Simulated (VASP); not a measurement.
Wanted: the native input for a VASP 6.6.1 run.

| Quantity | Value |
| --- | --- |
| Task | relaxation of the atoms |
| Functional | r2SCAN |
| Potentials or basis | VASP PAW PBE potentials, release 64 (Cs_sv, Cl) |
| Cutoff | 500 eV |
| k mesh | 8 × 8 × 8 |
| Occupations | fermi-dirac, width 0.02 eV |
| Spin | no spin polarisation |
| Dipole correction | no |
| Further INCAR settings | ALGO = Normal; EDIFF = 1e-07; IBRION = 2; EDIFFG = -0.01; NSW = 50 |

The system is CsCl.

```
Cs Cl
1.0
     4.11218    0.00000    0.00000
     0.00000    4.11218    0.00000
     0.00000    0.00000    4.11218
Cs Cl
1 1
Direct
  0.00000 0.00000 0.00000
  0.50000 0.50000 0.50000
```

One way to write it, as run:

POSCAR

```
CsCl
1.0
    4.1121833100      0.0000000000      0.0000000000
    0.0000000000      4.1121833100      0.0000000000
    0.0000000000      0.0000000000      4.1121833100
Cs Cl
1 1
Direct
    0.0000000000      0.0000000000      0.0000000000
    0.5000000000      0.5000000000      0.5000000000
```

INCAR.step1

```
ALGO = Normal
EDIFF = 1E-5
EDIFFG = -0.01
ENCUT = 500
GGA = PE
GGA_COMPAT = F
IBRION = 2
ISMEAR = -1
LASPH = T
LCHARG = F
LREAL = F
LWAVE = T
NELM = 120
NELMIN = 4
NSW = 100
PREC = Accurate
SIGMA = 0.02
```

INCAR.step2

```
ALGO = Normal
EDIFF = 1E-7
EDIFFG = -0.01
ENCUT = 500
GGA_COMPAT = F
IBRION = 2
ISIF = 2
ISMEAR = -1
ISTART = 1
LASPH = T
LCHARG = F
LMIXTAU = T
LREAL = F
LWAVE = F
METAGGA = R2SCAN
NELM = 120
NELMIN = 4
NSW = 50
PREC = Accurate
SIGMA = 0.02
```

KPOINTS

```
k-points
0
Gamma
  8 8 8
```

Potentials or basis: VASP PAW PBE potentials, release 64 (Cs_sv, Cl).

Run with:

```bash
$ cat potpaw_PBE.64/Cs_sv/POTCAR potpaw_PBE.64/Cl/POTCAR > POTCAR
$ cp INCAR.step1 INCAR
$ mpirun -np 1 vasp_std > vasp.out
$ cp INCAR.step2 INCAR
$ mpirun -np 1 vasp_std > vasp.out
```

Results of the run:

```json
{"Pressure after relaxing": "0.4 GPa", "Band gap on the k mesh": "5.89 eV"}
```

Caveat: the relaxation stopped at its first step, so nothing moved; the PAW data sets were made with another functional, which shifts forces and pressure a little; spin-orbit coupling is left out, which moves the levels of the heavy elements.

Wall time 47 s on 1 thread of AMD EPYC 9R45 96-Core Processor (Zen 5) (shared host), peak memory 0.15 GiB.
